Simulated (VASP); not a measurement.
Here is a VASP 6.6.1 calculation.

INCAR

```
PREC     = Accurate       # precision mode
ENCUT    = 500            # plane-wave cutoff, eV
EDIFF    = 1E-6           # SCF threshold, eV
ISMEAR   = 0              # smearing method
SIGMA    = 0.1            # smearing width, eV
LREAL    = F              # projectors in reciprocal space
LASPH    = T              # aspherical terms in the spheres
NELM     = 120            # most SCF steps
ALGO     = Normal         # electronic algorithm
ISIF     = 2              # what is computed and relaxed
LWAVE    = F              # write WAVECAR
LCHARG   = F              # write CHGCAR
GGA      = PS             # functional
NBANDS   = 16             # bands
GGA_COMPAT= F
```

KPOINTS

```
Automatic mesh
0
Gamma
  6 6 6
```

Contents of POSCAR:

```
NbAs
1.0
    0.0000000000      2.8751886200      2.8751886200
    2.8751886200      0.0000000000      2.8751886200
    2.8751886200      2.8751886200      0.0000000000
Nb As
1 1
Direct
    0.0000000000      0.0000000000      0.0000000000
    0.2500000000      0.2500000000      0.2500000000
```

Potentials or basis: VASP PAW PBE potentials, release 64 (Nb_sv, As).

The run is started by

```sh
$ cat potpaw_PBE.64/Nb_sv/POTCAR potpaw_PBE.64/As/POTCAR > POTCAR
$ mpirun -np 1 vasp_std > vasp.out
```

Question: What does it give for the pressure?

Answer: -0.2 GPa.

Question: Estimate the band gap on the k mesh.

Answer: Zero (bands 9 and 10 overlap by 0.47 eV).

Caveat: the PAW data sets were made with another functional, which shifts forces and pressure a little.

Timing: the PBEsol single point behind this (2 atoms in its input) needed 13 s of wall time on one MPI rank of Intel Xeon 8481C. The host was shared with other jobs.
